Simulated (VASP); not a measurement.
# CsI (R-3m) in VASP: a series of runs, part 2 of 2

VASP 6.6.1. Earlier steps stand in the parts before.

### 3 Electric field gradients, LDA (equal xy, yz and zx shear strains of +1 %)

Contents of INCAR:

```
ALGO = Normal
EDIFF = 1E-8
ENCUT = 400
GGA = CA
GGA_COMPAT = F
ISIF = 2
ISMEAR = -1
LASPH = T
LCHARG = F
LEFG = T
LREAL = F
LWAVE = F
NBANDS = 15
NELM = 120
PREC = Accurate
SIGMA = 0.01
```

Contents of KPOINTS:

```
k-points
0
Gamma
  7 7 7
```

Contents of POSCAR:

```
CsI
1.0
    4.5667000000      0.0228335000      0.0228335000
    0.0228335000      4.5667000000      0.0228335000
    0.0228335000      0.0228335000      4.5667000000
Cs I
1 1
Direct
    0.0000000000      0.0000000000      0.0000000000
    0.5000000000      0.5000000000      0.5000000000
```

Potentials or basis: VASP PAW LDA potentials, release 64 (Cs_sv, I).

Launch:

```
> cat potpaw_LDA.64/Cs_sv/POTCAR potpaw_LDA.64/I/POTCAR > POTCAR
> mpirun -np 1 vasp_std > vasp.out
```

OUTCAR:

```text
EDIFF = 1E-8
   ENCUT = 400
   GGA = CA
   ISIF = 2
   ISMEAR = -1
   LASPH = T
   LREAL = F
   NELM = 120
   PREC = Accurate

 ion  position               nearest neighbor table
   1  0.000  0.000  0.000-
   2  0.500  0.500  0.500-

  LATTYP: Found a trigonal (rhomboedric) cell.
 ALAT       =     4.5668141661
 COS(alpha) =     0.0100244988

  Lattice vectors:

 A1 = (   4.5667000000,   0.0228335000,   0.0228335000)
 A2 = (   0.0228335000,   4.5667000000,   0.0228335000)
 A3 = (   0.0228335000,   0.0228335000,   4.5667000000)

Analysis of symmetry for initial positions (statically):
=====================================================================
 Subroutine PRICEL returns:
 Original cell was already a primitive cell.

 Routine SETGRP: Setting up the symmetry group for a
 trigonal (rhombohedral) supercell.

 Subroutine GETGRP returns: Found 12 space group operations
 (whereof 12 operations were pure point group operations)
 out of a pool of 12 trial point group operations.

The static configuration has the point symmetry D_3d.

Analysis of symmetry for dynamics (positions and initial velocities):
=====================================================================
 Subroutine PRICEL returns:
 Original cell was already a primitive cell.

 Routine SETGRP: Setting up the symmetry group for a
 trigonal (rhombohedral) supercell.

 Subroutine GETGRP returns: Found 12 space group operations
 (whereof 12 operations were pure point group operations)
 out of a pool of 12 trial point group operations.

The dynamic configuration has the point symmetry D_3d.

 Subroutine INISYM returns: Found 12 space group operations
[... 575 lines left out ...]
      8       0.3413      2.00000
      9       5.5281      0.00000
     10       6.1094      0.00000
     11       6.7032      0.00000
     12       7.2965      0.00000
     13       8.1213      0.00000
     14       8.6336      0.00000
     15       9.8184      0.00000

 [... further k-points ...]

------------------------ aborting loop because EDIFF is reached ----------------------------------------

  FORCE on cell =-STRESS in cart. coord.  units (eV):
  Direction    XX          YY          ZZ          XY          YZ          ZX
  --------------------------------------------------------------------------------------
  -------------------------------------------------------------------------------------
  Total       -0.8073958     -0.8073958     -0.8073958     -0.0265772     -0.0265772     -0.0265772
  in kB      -13.5838252    -13.5838252    -13.5838252     -0.4471415     -0.4471415     -0.4471415
  external PRESSURE =     -13.5838252 kB  Pullay stress =       0.0000000 kB

 VOLUME and BASIS-vectors are now :
 -----------------------------------------------------------------------------
  energy-cutoff  :      400.00
  volume of cell :       95.23
      direct lattice vectors                 reciprocal lattice vectors
     4.566700000  0.022833500  0.022833500     0.218987399 -0.001089490 -0.001089490
     0.022833500  4.566700000  0.022833500    -0.001089490  0.218987399 -0.001089490
     0.022833500  0.022833500  4.566700000    -0.001089490 -0.001089490  0.218987399

 POSITION                                       TOTAL-FORCE (eV/Angst)
 -----------------------------------------------------------------------------------
      0.00000      0.00000      0.00000        -0.000000     -0.000000      0.000000
      2.30618      2.30618      2.30618         0.000000      0.000000      0.000000
 -----------------------------------------------------------------------------------
    total drift:                                0.000000     -0.000000     -0.000000

  FREE ENERGIE OF THE ION-ELECTRON SYSTEM (eV)
  ---------------------------------------------------
  free  energy   TOTEN  =        -6.1420560056 eV

  energy  without entropy=       -6.1420560056  energy(sigma->0) =       -6.14205601

 Electric field gradients (V/A^2)
---------------------------------------------------------------------
 ion       V_xx      V_yy      V_zz      V_xy      V_xz      V_yz
---------------------------------------------------------------------
   1       0.000    -0.000     0.000     2.929     2.929     2.929
   2      -0.000    -0.000     0.000     1.122     1.122     1.122
---------------------------------------------------------------------

 Electric field gradients after diagonalization (V/A^2)
 (convention: |V_zz| > |V_xx| > |V_yy|)
----------------------------------------------------------------------
 ion       V_xx      V_yy      V_zz     asymmetry (V_yy - V_xx)/ V_zz
----------------------------------------------------------------------
   1      -2.929    -2.929     5.859       0.000
   2      -1.122    -1.122     2.243       0.000
----------------------------------------------------------------------

           NMR quadrupolar parameters

 Cq : quadrupolar parameter    Cq=e*Q*V_zz/h
 eta: asymmetry parameters     (V_yy - V_xx)/ V_zz
 Q  : nuclear electric quadrupole moment in mb (millibarn)
----------------------------------------------------------------------
 ion       Cq(MHz)       eta       Q (mb)
----------------------------------------------------------------------
   1       0.014       0.000       1.000
   2       0.005       0.000       1.000
----------------------------------------------------------------------
```

OSZICAR:

```text
N       E                     dE             d eps       ncg     rms          rms(c)
DAV:   1     0.759134108098E+02    0.75913E+02   -0.53229E+03  1320   0.726E+02
DAV:   2    -0.256697088264E+00   -0.76170E+02   -0.70660E+02  1904   0.130E+02
DAV:   3    -0.621485786520E+01   -0.59582E+01   -0.59397E+01  1705   0.403E+01
DAV:   4    -0.629091367921E+01   -0.76056E-01   -0.76050E-01  1745   0.570E+00
DAV:   5    -0.629162549754E+01   -0.71182E-03   -0.71181E-03  1819   0.513E-01    0.157E+00
DAV:   6    -0.617309862460E+01    0.11853E+00   -0.85270E-02  1579   0.147E+00    0.108E+00
DAV:   7    -0.614291320857E+01    0.30185E-01   -0.68712E-02  1684   0.128E+00    0.483E-01
DAV:   8    -0.614220056760E+01    0.71264E-03   -0.83071E-03  1474   0.437E-01    0.710E-02
DAV:   9    -0.614204089723E+01    0.15967E-03   -0.36769E-04  1796   0.119E-01    0.463E-02
DAV:  10    -0.614206659788E+01   -0.25701E-04   -0.12434E-04  1418   0.463E-02    0.269E-02
DAV:  11    -0.614205764383E+01    0.89541E-05   -0.58169E-05  1649   0.344E-02    0.613E-03
DAV:  12    -0.614205598684E+01    0.16570E-05   -0.51073E-06  1488   0.126E-02    0.200E-03
DAV:  13    -0.614205600370E+01   -0.16856E-07   -0.32495E-07  1656   0.277E-03    0.353E-04
DAV:  14    -0.614205600564E+01   -0.19346E-08   -0.51472E-09  1283   0.428E-04
   1 F= -.61420560E+01 E0= -.61420560E+01  d E =-.565741E-13
```

stdout:

```text
POSCAR found type information on POSCAR CsI
 POSCAR found :  2 types and       2 ions
 scaLAPACK will be used
 LDA part: xc-table for (Slater(with rela. corr.)+CA(PZ))
 , standard interpolation
 POSCAR, INCAR and KPOINTS ok, starting setup
 FFT: planning ... GRIDC
 FFT: planning ... GRID_SOFT
 FFT: planning ... GRID
 WAVECAR not read
 entering main loop
ion   1

ion   2
```

It took 57 s on 1 thread of Intel Xeon 8259CL, shared host; peak memory 0.17 GiB.

Results:

```
Free energy                             : -6.1421 eV
Pressure                                : -1.4 GPa
Band gap on the k mesh                  : 3.56 eV (least direct gap 3.63 eV)
Largest electric field gradient by atom : Cs +5.9; I +2.2 V/Å²
```

Levels at points of the mesh, in eV from the valence-band top:
```
           k point  band 5  band 6  band 7  band 8  band 9  band 10  band 11  band 12
(0.00, 0.00, 0.00)   -7.00   -0.07   -0.07   -0.06    3.56     3.99     3.99     7.67
```

Electric field gradients, principal values (V/Å²):
```
atom   least  middle  greatest (by size)
1 Cs  -2.929  -2.929               5.859
 2 I  -1.122  -1.122               2.243
```

Caveat: the cell differs from its parent crystal (equal xy, yz and zx shear strains of +1 %); without QUAD_EFG the Cq values of the log hold for a quadrupole moment of 1 mb, not for the nuclei; spin-orbit coupling is left out, which moves the levels of the heavy elements; an odd mesh through Γ misses points on the zone boundary, where band edges can lie.

### 4 Electric field gradients, LDA (equal xy, yz and zx shear strains of +2 %)

Contents of INCAR:

```
SYSTEM = CsI
ALGO = Normal
EDIFF = 1E-8
ENCUT = 400
GGA = CA
GGA_COMPAT = .False.
ISIF = 2
ISMEAR = -1
LASPH = .True.
LCHARG = .False.
LEFG = .True.
LREAL = .False.
LWAVE = .False.
NBANDS = 15
NELM = 120
PREC = Accurate
SIGMA = 0.01
```

Contents of KPOINTS:

```
k-points
0
Gamma
  7 7 7
  0 0 0
```

Contents of POSCAR:

```
CsI
1.0
    4.5667000000      0.0456670000      0.0456670000
    0.0456670000      4.5667000000      0.0456670000
    0.0456670000      0.0456670000      4.5667000000
Cs I
1 1
Direct
    0.0000000000      0.0000000000      0.0000000000
    0.5000000000      0.5000000000      0.5000000000
```

Potentials or basis: VASP PAW LDA potentials, release 64 (Cs_sv, I).

Launch:

```
> cat potpaw_LDA.64/Cs_sv/POTCAR potpaw_LDA.64/I/POTCAR > POTCAR
> mpirun -np 1 vasp_std > vasp.out
```

OUTCAR:

```text
SYSTEM = CsI
   EDIFF = 1E-8
   ENCUT = 400
   GGA = CA
   ISIF = 2
   ISMEAR = -1
   LASPH = .True.
   LREAL = .False.
   NELM = 120
   PREC = Accurate

 ion  position               nearest neighbor table
   1  0.000  0.000  0.000-
   2  0.500  0.500  0.500-

  LATTYP: Found a trigonal (rhomboedric) cell.
 ALAT       =     4.5671566472
 COS(alpha) =     0.0200959808

  Lattice vectors:

 A1 = (   4.5667000000,   0.0456670000,   0.0456670000)
 A2 = (   0.0456670000,   4.5667000000,   0.0456670000)
 A3 = (   0.0456670000,   0.0456670000,   4.5667000000)

Analysis of symmetry for initial positions (statically):
=====================================================================
 Subroutine PRICEL returns:
 Original cell was already a primitive cell.

 Routine SETGRP: Setting up the symmetry group for a
 trigonal (rhombohedral) supercell.

 Subroutine GETGRP returns: Found 12 space group operations
 (whereof 12 operations were pure point group operations)
 out of a pool of 12 trial point group operations.

The static configuration has the point symmetry D_3d.

Analysis of symmetry for dynamics (positions and initial velocities):
=====================================================================
 Subroutine PRICEL returns:
 Original cell was already a primitive cell.

 Routine SETGRP: Setting up the symmetry group for a
 trigonal (rhombohedral) supercell.

 Subroutine GETGRP returns: Found 12 space group operations
 (whereof 12 operations were pure point group operations)
 out of a pool of 12 trial point group operations.

The dynamic configuration has the point symmetry D_3d.

 Subroutine INISYM returns: Found 12 space group operations
 (whereof 12 operations are pure point group operations),
 and found     1 'primitive' translations

----------------------------------------------------------------------------------------

                                     Primitive cell

  volume of cell :      95.2090

  direct lattice vectors                    reciprocal lattice vectors
     4.566700000  0.045667000  0.045667000     0.219019874 -0.002168514 -0.002168514
     0.045667000  4.566700000  0.045667000    -0.002168514  0.219019874 -0.002168514
     0.045667000  0.045667000  4.566700000    -0.002168514 -0.002168514  0.219019874

  length of vectors
     4.567156647  4.567156647  4.567156647     0.219041343  0.219041343  0.219041343

  position of ions in fractional coordinates (direct lattice)
     0.000000000  0.000000000  0.000000000
     0.500000000  0.500000000  0.500000000

  ion indices of the primitive-cell ions
   primitive index   ion index
                 1           1
                 2           2

----------------------------------------------------------------------------------------

 KPOINTS: k-points

Automatic generation of k-mesh.
 Grid dimensions read from file:
 generate k-points for:    7    7    7

[... 80 lines left out ...]
   IALGO  =     38    algorithm
   IMIX   =      4    mixing-type and parameters
     AMIX     =   0.40;   BMIX     =  1.00
     AMIX_MAG =   1.60;   BMIX_MAG =  1.00
  volume/ion in A,a.u.               =      47.60       321.25
  Fermi-wavevector in a.u.,A,eV,Ry     =   0.903418  1.707213 11.104591  0.816164
  Thomas-Fermi vector in A             =   2.026741
   LORBIT       =      0    0 simple, 1 ext, 2 COOP (PROOUT), +10 PAW based schemes
   GGA     = CA    functional components
   LHFCALC =     F    Hartree Fock is set to
   AEXX    =    0.0000 exact exchange contribution
   IVDW    =     0    specifies the selected vdW correction
   LEPSILON=     F    determine dielectric tensor
   LRPA    =     F    only Hartree local field effects (RPA)
 non-spin polarized calculation
  energy-cutoff  :      400.00
  volume of cell :       95.21
 maximum number of plane-waves:      1761
 NGX is ok and might be reduce to    30
   NGX = 15   NGY = 15   NGZ = 15

 number of electron      16.0000007 magnetization

 Free energy of the ion-electron system (eV)
  ---------------------------------------------------
  ext. energy  EPLUGINS =         0.00000000
  ---------------------------------------------------
  free energy    TOTEN  =        -6.14110413 eV

  energy without entropy =       -6.14110413  energy(sigma->0) =       -6.14110413

 E-fermi :   0.9210     XC(G=0):  -8.0822

 val. band max:        0.6313263018   @ k =   0.4286   0.4286   0.0000
 cond. band min:       4.1941049264   @ k =   0.0000   0.0000   0.0000
 fundamental gap:      3.5627786246
 Fermi energy:         0.9210084874

 k-point     1 :       0.0000    0.0000    0.0000
  band No.  band energies     occupation
      1     -19.6750      2.00000
      2     -10.0650      2.00000
      3      -6.3790      2.00000
      4      -6.3790      2.00000
      5      -6.3616      2.00000
      6       0.5644      2.00000
      7       0.5644      2.00000
      8       0.5691      2.00000
      9       4.1941      0.00000
     10       4.6218      0.00000
     11       4.6218      0.00000
     12       8.2582      0.00000
     13       8.2582      0.00000
     14       8.4604      0.00000
[... 401 lines left out ...]
      2      -9.9504      2.00000
      3      -6.6535      2.00000
      4      -6.5654      2.00000
      5      -6.3614      2.00000
      6      -0.4945      2.00000
      7      -0.1145      2.00000
      8       0.3408      2.00000
      9       5.5175      0.00000
     10       6.0987      0.00000
     11       6.7037      0.00000
     12       7.3115      0.00000
     13       8.1351      0.00000
     14       8.6543      0.00000
     15       9.7927      0.00000

 [... further k-points ...]

------------------------ aborting loop because EDIFF is reached ----------------------------------------

  FORCE on cell =-STRESS in cart. coord.  units (eV):
  Direction    XX          YY          ZZ          XY          YZ          ZX
  --------------------------------------------------------------------------------------
  -------------------------------------------------------------------------------------
  Total       -0.7969783     -0.7969783     -0.7969783     -0.0485863     -0.0485863     -0.0485863
  in kB      -13.4115531    -13.4115531    -13.4115531     -0.8176098     -0.8176098     -0.8176098
  external PRESSURE =     -13.4115531 kB  Pullay stress =       0.0000000 kB

 VOLUME and BASIS-vectors are now :
 -----------------------------------------------------------------------------
  energy-cutoff  :      400.00
  volume of cell :       95.21
      direct lattice vectors                 reciprocal lattice vectors
     4.566700000  0.045667000  0.045667000     0.219019874 -0.002168514 -0.002168514
     0.045667000  4.566700000  0.045667000    -0.002168514  0.219019874 -0.002168514
     0.045667000  0.045667000  4.566700000    -0.002168514 -0.002168514  0.219019874

 POSITION                                       TOTAL-FORCE (eV/Angst)
 -----------------------------------------------------------------------------------
      0.00000      0.00000      0.00000        -0.000000      0.000000      0.000000
      2.32902      2.32902      2.32902         0.000000     -0.000000      0.000000
 -----------------------------------------------------------------------------------
    total drift:                                0.000000     -0.000000     -0.000000

  FREE ENERGIE OF THE ION-ELECTRON SYSTEM (eV)
  ---------------------------------------------------
  free  energy   TOTEN  =        -6.1411041264 eV

  energy  without entropy=       -6.1411041264  energy(sigma->0) =       -6.14110413

 Electric field gradients (V/A^2)
---------------------------------------------------------------------
 ion       V_xx      V_yy      V_zz      V_xy      V_xz      V_yz
---------------------------------------------------------------------
   1       0.000     0.000    -0.000     5.668     5.668     5.668
   2       0.000     0.000     0.000     2.000     2.000     2.000
---------------------------------------------------------------------

 Electric field gradients after diagonalization (V/A^2)
 (convention: |V_zz| > |V_xx| > |V_yy|)
----------------------------------------------------------------------
 ion       V_xx      V_yy      V_zz     asymmetry (V_yy - V_xx)/ V_zz
----------------------------------------------------------------------
   1      -5.668    -5.668    11.336       0.000
   2      -2.000    -2.000     4.001       0.000
----------------------------------------------------------------------

           NMR quadrupolar parameters

 Cq : quadrupolar parameter    Cq=e*Q*V_zz/h
 eta: asymmetry parameters     (V_yy - V_xx)/ V_zz
 Q  : nuclear electric quadrupole moment in mb (millibarn)
----------------------------------------------------------------------
 ion       Cq(MHz)       eta       Q (mb)
----------------------------------------------------------------------
   1       0.027       0.000       1.000
   2       0.010       0.000       1.000
----------------------------------------------------------------------
```

stdout:

```text
POSCAR found type information on POSCAR CsI
 POSCAR found :  2 types and       2 ions
 scaLAPACK will be used
 LDA part: xc-table for (Slater(with rela. corr.)+CA(PZ))
 , standard interpolation
 POSCAR, INCAR and KPOINTS ok, starting setup
 FFT: planning ... GRIDC
 FFT: planning ... GRID_SOFT
 FFT: planning ... GRID
 WAVECAR not read
 entering main loop
ion   1

ion   2
```

Run time: 61 s. Hardware: 1 thread of Intel Xeon 8259CL, shared host; peak memory 0.17 GiB.

Results:

```yaml
Free_energy: -6.1411 eV
Pressure: -1.3 GPa
Band_gap_on_the_k_mesh: 3.56 eV (least direct gap 3.62 eV)
Largest_electric_field_gradient_by_atom: Cs +11.3; I +4.0 V/Å²
```

Electric field gradients, principal values (V/Å²):
```tsv
atom	least	middle	greatest (by size)
1 Cs	-5.668	-5.668	11.336
2 I	-2.000	-2.000	4.001
```

Caveat: the cell differs from its parent crystal (equal xy, yz and zx shear strains of +2 %); without QUAD_EFG the Cq values of the log hold for a quadrupole moment of 1 mb, not for the nuclei; spin-orbit coupling is left out, which moves the levels of the heavy elements; an odd mesh through Γ misses points on the zone boundary, where band edges can lie.

### 5 Summary

```csv
cell,gap on the mesh (eV),pressure (GPa)
"a = 4.567 Å, angles 90.6°, 2 atoms",3.56,-1.4
"a = 4.567 Å, angles 89.4°, 2 atoms",3.56,-1.4
"a = 4.567 Å, angles 88.8°, 2 atoms",3.56,-1.3
```

Alike in all rows: task electric field gradients; level LDA; potentials or basis VASP PAW LDA potentials, release 64 (Cs_sv, I); no spin polarisation; k mesh 7 × 7 × 7; cutoff (eV) 400; smearing fermi-dirac 0.01 eV.

Caveats: spin-orbit coupling is left out, which moves the levels of the heavy elements; an odd mesh through Γ misses points on the zone boundary, where band edges can lie.

Total energies depend on the potentials used, so only differences within one code and one set of settings carry meaning.
